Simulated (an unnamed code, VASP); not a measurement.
Be4Mo: VASP beside the unnamed code

INCAR

```
SYSTEM = Be4Mo
PREC = Accurate
ENCUT = 520
EDIFF = 1E-6
ISMEAR = 0
SIGMA = 0.1
LREAL = .FALSE.
LASPH = .TRUE.
NELM = 100
ALGO = Normal
ISIF = 2
LWAVE = .FALSE.
LCHARG = .FALSE.
GGA = PE
NBANDS = 19
```

The input KPOINTS:

```
regular mesh
0
G
  6 6 6
  0 0 0
```

The input POSCAR:

```
Be4Mo
1.0
    3.4795739300      0.0000000000      0.0000000000
    0.0000000000      3.4795739300      0.0000000000
    0.0000000000      0.0000000000      3.6195823800
Be Mo
4 1
Direct
    0.5000000000      0.5000000000      0.5319904400
    0.0000000000      0.5000000000      0.4574618100
    0.5000000000      0.5000000000      0.0373261200
    0.5000000000      0.0000000000      0.4574618100
    0.0000000000      0.0000000000      0.0157598200
```

Input for the unnamed code:

```yaml
crystal:
  lattice:
    - [3.47957393, 0.0, 0.0]
    - [0.0, 3.47957393, 0.0]
    - [0.0, 0.0, 3.61958238]
  atoms:
    - { symbol: Be, position: [0.5, 0.5, 0.53199044] }
    - { symbol: Be, position: [0.0, 0.5, 0.45746181] }
    - { symbol: Be, position: [0.5, 0.5, 0.03732612] }
    - { symbol: Be, position: [0.5, 0.0, 0.45746181] }
    - { symbol: Mo, position: [0.0, 0.0, 0.01575982] }
basis:
  ecutwfc: 420
kpoints:
  mp_grid: { grid: [6, 6, 6] }
hamiltonian:
  xc: pbe
scf:
  occupations: { method: gaussian, width: 0.1 }
  lower_state_search: "off"
output:
  forces: true
  stress: true
  eigenvalues: true
```

Alike in both runs: task single point; functional PBE; k mesh 6 × 6 × 6; occupations gaussian, width 0.1 eV; no spin polarisation.

```csv
,VASP,unnamed code
version,VASP 6.6.1,unnamed code
potentials or method,"VASP PAW PBE potentials, release 64 (Be, Mo_sv)","scalar-relativistic, plane waves, PAW"
plane-wave cutoff (eV),520,420
valence electrons in the cell,22,22
```

The unnamed code gave:

```
gap on the k mesh at the Fermi level (eV)                     : none
pressure (GPa)                                                : 22.7
traceless stress, the component that is largest in VASP (GPa) : -5.94
rms of the force components (eV/Å)                            : 1.026
```

Problem. Which values does VASP return?

Solution. gap on the k mesh at the Fermi level (eV): none; pressure (GPa): 23.1; traceless stress, the component that is largest in VASP (GPa): -5.96; rms of the force components (eV/Å): 1.031.

Atom by atom the forces differ by 0.007 eV/Å (rms over components). A gap of «none» marks a metal or a gap that the smearing closes.

Time and hardware:

|  | VASP | unnamed code |
| --- | --- | --- |
| wall time | not given | 5.8 s |
| run on | 1 core | 1 thread |
| processor | Intel Xeon 6975P-C (Granite Rapids) | Intel Xeon at 2.5 GHz (Skylake/Cascade Lake) |
| launch command | `mpirun -np 1 vasp_std > vasp.out` | `dft run input.yaml --threads 1 --pin off --max-ram 2560MiB --backend cpu --events-out ev --progress --plain --runs-dir out` |

Each time is that of a single run on a shared host, so it is rough. A run may also have computed things that aren't shown. The unnamed code was a development build.
